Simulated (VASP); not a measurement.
# Co3Sn2 (Amm2) in VASP: single point with PBE

Aim: the single point of Co3Sn2 with PBE.

Program: VASP 6.6.1. These are calculated values, not measurements. Logs are shortened: lines on timing, memory, paths and dates and some standing lists are left out, and cuts for length are marked.

## (1) The cell of the first run

Symmetry: Amm2, No. 38, orthorhombic system. Conventional cell: a = 5.792 Å, b = 5.617 Å, c = 5.402 Å, α = 90.00°, β = 90.00°, γ = 90.00°. Co (site symmetry m) has 2 Sn at 1.79 Å and 2 Co at 2.10 to 2.30 Å within 2.4 Å. Co (site symmetry mm2) has 2 Co at 2.30 Å within 3.0 Å. Sn (site symmetry m) has 2 Co at 1.79 Å within 2.4 Å.

The cell was generated, and may not be a known phase.

## (2) Single point, PBE, collinear spin, ferrimagnetic start

Contents of INCAR:

```
ALGO = Normal
EDIFF = 1E-6
ENCUT = 600
GGA = PE
GGA_COMPAT = F
ISIF = 2
ISMEAR = 0
ISPIN = 2
LASPH = T
LCHARG = F
LMAXMIX = 4
LORBIT = 11
LREAL = F
LWAVE = F
MAGMOM = -3 3 -3 0 0
NBANDS = 40
NELM = 200
PREC = Accurate
SIGMA = 0.1
```

Contents of KPOINTS:

```
k-points
0
Gamma
  4 4 4
```

Contents of POSCAR:

```
Co3Sn2
1.0
    5.7917936600      0.0000000000      0.0000000000
    0.0000000000      2.8083840900      2.7008666200
    0.0000000000     -2.8083840900      2.7008666200
Co Sn
3 2
Direct
    0.3190777700      0.8458984800      0.8458984800
    0.6809222300      0.8458984800      0.8458984800
    0.0000000000      0.5915217600      0.5915217600
    0.5000000000      0.1121395100      0.5969291600
    0.5000000000      0.5969291600      0.1121395100
```

Potentials or basis: VASP PAW PBE potentials, release 64 (Co, Sn_d).

Run with:

```console
> cat potpaw_PBE.64/Co/POTCAR potpaw_PBE.64/Sn_d/POTCAR > POTCAR
> mpirun -np 1 vasp_std > vasp.out
```

OUTCAR:

```text
EDIFF = 1E-6
   ENCUT = 600
   GGA = PE
   ISIF = 2
   ISMEAR = 0
   ISPIN = 2
   LASPH = T
   LORBIT = 11
   LREAL = F
   NELM = 200
   PREC = Accurate

 ion  position               nearest neighbor table
   1  0.319  0.846  0.846-   4 1.79   5 1.79   2 2.10   3 2.30   5 3.16   4 3.16   5 3.24   4 3.24

   2  0.681  0.846  0.846-   4 1.79   5 1.79   1 2.10   3 2.30   5 3.16   4 3.16   5 3.24   4 3.24

   3  0.000  0.592  0.592-   1 2.30   2 2.30
   4  0.500  0.112  0.597-   1 1.79   2 1.79   5 2.70   5 2.70   5 2.72   5 2.89   1 3.16   2 3.16
                             1 3.24   2 3.24
   5  0.500  0.597  0.112-   1 1.79   2 1.79   4 2.70   4 2.70   4 2.72   4 2.89   1 3.16   2 3.16
                             1 3.24   2 3.24

  LATTYP: Found a base centered orthorhombic cell.
 ALAT       =     5.4017332400
 B/A-ratio  =     1.0398085078
 C/A-ratio  =     1.0722102338

  Lattice vectors:

 A1 = (   0.0000000000,   2.8083840900,   2.7008666200)
 A2 = (   0.0000000000,  -2.8083840900,   2.7008666200)
 A3 = (   5.7917936600,   0.0000000000,   0.0000000000)

Analysis of symmetry for initial positions (statically):
=====================================================================
 Subroutine PRICEL returns:
 Original cell was already a primitive cell.

 Routine SETGRP: Setting up the symmetry group for a
 base centered orthorhombic supercell.

 Subroutine GETGRP returns: Found  4 space group operations
 (whereof  4 operations were pure point group operations)
 out of a pool of  8 trial point group operations.

The static configuration has the point symmetry C_2v.

Analysis of symmetry for dynamics (positions and initial velocities):
=====================================================================
 Subroutine PRICEL returns:
 Original cell was already a primitive cell.

 Routine SETGRP: Setting up the symmetry group for a
 base centered orthorhombic supercell.

 Subroutine GETGRP returns: Found  4 space group operations
 (whereof  4 operations were pure point group operations)
 out of a pool of  8 trial point group operations.

The dynamic configuration has the point symmetry C_2v.

Analysis of structural, dynamic, and magnetic symmetry:
=====================================================================
 Subroutine PRICEL returns:
 Original cell was already a primitive cell.

 Routine SETGRP: Setting up the symmetry group for a
[... 139 lines left out ...]
   IVDW    =     0    specifies the selected vdW correction
   LEPSILON=     F    determine dielectric tensor
   LRPA    =     F    only Hartree local field effects (RPA)
 spin polarized calculation
 Gauss-broadening in eV      SIGMA  =   0.10
  energy-cutoff  :      600.00
  volume of cell :       87.86
 maximum number of plane-waves:      2966
 NGX is ok and might be reduce to    48
   NGX = 23   NGY = 15   NGZ = 15

 number of electron      55.0000007 magnetization      -2.9108046

 Free energy of the ion-electron system (eV)
  ---------------------------------------------------
  ext. energy  EPLUGINS =         0.00000000
  ---------------------------------------------------
  free energy    TOTEN  =        -1.40494495 eV

  energy without entropy =       -1.38138110  energy(sigma->0) =       -1.39316303

 E-fermi :   8.4572     XC(G=0): -10.9508

 val. band max:        8.4481155998   @ k =   0.0000   0.5000   0.0000
 cond. band min:       8.4627087127   @ k =   0.2500   0.5000   0.0000
 fundamental gap:      0.0145931128
 Fermi energy:         8.4571852323

 spin component 1

 k-point     1 :       0.0000    0.0000    0.0000
  band No.  band energies     occupation
      1     -14.7419      1.00000
      2     -14.4006      1.00000
      3     -14.3750      1.00000
      4     -14.2473      1.00000
      5     -14.1558      1.00000
      6     -13.9559      1.00000
[... 997 lines left out ...]
     38      18.0270      0.00000
     39      18.0958      0.00000
 Fermi energy:         8.4571852323

 spin component 2

 k-point     1 :       0.0000    0.0000    0.0000
  band No.  band energies     occupation
      1     -14.7474      1.00000
      2     -14.4081      1.00000
      3     -14.3756      1.00000
      4     -14.2447      1.00000
      5     -14.1637      1.00000
      6     -13.9571      1.00000
[... 997 lines left out ...]
     38      17.9086      0.00000
     39      17.9692      0.00000
 [bands above 39 left out]

------------------------ aborting loop because EDIFF is reached ----------------------------------------

  FORCE on cell =-STRESS in cart. coord.  units (eV):
  Direction    XX          YY          ZZ          XY          YZ          ZX
  --------------------------------------------------------------------------------------
  -------------------------------------------------------------------------------------
  Total       56.1906758    109.9186695     12.4440612      0.0000000      0.0000000     -0.0002947
  in kB     1024.6419202   2004.3766140    226.9185513      0.0000000      0.0000000     -0.0053747
  external PRESSURE =    1085.3123618 kB  Pullay stress =       0.0000000 kB

 VOLUME and BASIS-vectors are now :
 -----------------------------------------------------------------------------
  energy-cutoff  :      600.00
  volume of cell :       87.86
      direct lattice vectors                 reciprocal lattice vectors
     5.791793660  0.000000000  0.000000000     0.172658085  0.000000000  0.000000000
     0.000000000  2.808384090  2.700866620     0.000000000  0.178038325  0.185125765
     0.000000000 -2.808384090  2.700866620     0.000000000 -0.178038325  0.185125765

 POSITION                                       TOTAL-FORCE (eV/Angst)
 -----------------------------------------------------------------------------------
      1.84803      0.00000      4.56932       -29.195289      0.000000     -0.759467
      3.94376      0.00000      4.56932        29.195609      0.000000     -0.759470
      0.00000      0.00000      3.19524         0.000008      0.000000     -0.626910
      2.89590     -1.36148      1.91510        -0.000164     36.163849      1.072923
      2.89590      1.36148      1.91510        -0.000164    -36.163849      1.072923
 -----------------------------------------------------------------------------------
    total drift:                               -0.000136      0.000001      0.000308

  FREE ENERGIE OF THE ION-ELECTRON SYSTEM (eV)
  ---------------------------------------------------
  free  energy   TOTEN  =        -1.4049449495 eV

  energy  without entropy=       -1.3813811026  energy(sigma->0) =       -1.39316303

 total charge

# of ion       s       p       d       tot
------------------------------------------
    1        0.700   0.716   8.312   9.728
    2        0.700   0.716   8.312   9.728
    3        0.433   0.175   7.201   7.809
    4        1.350   1.672  10.409  13.430
    5        1.350   1.672  10.409  13.430
--------------------------------------------------
tot          4.533   4.951  44.642  54.126

 magnetization (x)

# of ion       s       p       d       tot
------------------------------------------
    1        0.003   0.014  -0.478  -0.461
    2        0.003   0.014  -0.478  -0.461
    3       -0.031  -0.001  -1.962  -1.994
    4        0.003   0.013  -0.005   0.011
    5        0.003   0.013  -0.005   0.011
--------------------------------------------------
tot         -0.018   0.052  -2.928  -2.893
```

OSZICAR:

```text
N       E                     dE             d eps       ncg     rms          rms(c)
DAV:   1     0.598573484065E+03    0.59857E+03   -0.27594E+04  3968   0.233E+03
DAV:   2     0.857107669590E+02   -0.51286E+03   -0.48927E+03  3840   0.572E+02
DAV:   3    -0.417389731511E+01   -0.89885E+02   -0.88100E+02  4144   0.211E+02
[... 17 lines left out ...]
DAV:  21    -0.140488947637E+01    0.59089E-05   -0.13405E-03  4632   0.299E-01    0.175E-01
DAV:  22    -0.140506293646E+01   -0.17346E-03   -0.80578E-04  4528   0.189E-01    0.172E-01
DAV:  23    -0.140495607028E+01    0.10687E-03   -0.17595E-04  4792   0.124E-01    0.726E-02
DAV:  24    -0.140494693839E+01    0.91319E-05   -0.37291E-05  4784   0.415E-02    0.374E-02
DAV:  25    -0.140494533485E+01    0.16035E-05   -0.21960E-05  4344   0.314E-02    0.135E-02
DAV:  26    -0.140494494952E+01    0.38532E-06   -0.32047E-06  2888   0.128E-02
   1 F= -.14049449E+01 E0= -.13931630E+01  d E =-.235638E-01  mag=    -2.9110
```

Wall time 4.9 min (1 thread of Oxide Virtual Turin-like, shared host); peak memory 0.31 GiB.

Results:

- Free energy: -1.4049 eV
- Pressure: 108.5 GPa
- Largest force: 36.180 eV/Å
- Net moment: -2.91 μB per cell
- Site moments: Co -0.46, -1.99 (each value once); Sn +0.01 μB
- Valence electrons inside the program's atomic spheres: Co 9.73, 7.81 (each value once); Sn 13.43

Forces in eV/Å, atoms in the order of the input:
```
Co  -29.195   0.000  -0.759
Co   29.196   0.000  -0.759
Co    0.000   0.000  -0.627
Sn    0.000  36.164   1.073
Sn    0.000 -36.164   1.073
```

Stress tensor (GPa, compression positive):
```
102.46   0.00   0.00
  0.00 200.44   0.00
  0.00   0.00  22.69
```

Caveat: the k points lie up to 0.40 Å⁻¹ apart; atoms lie so close that the PAW spheres overlap strongly, which falsifies energies and pressures; spin-orbit coupling is left out, which moves the levels of the heavy elements; forces of over 1 eV/Å act on the atoms, so gaps and moduli don't describe the material at rest.
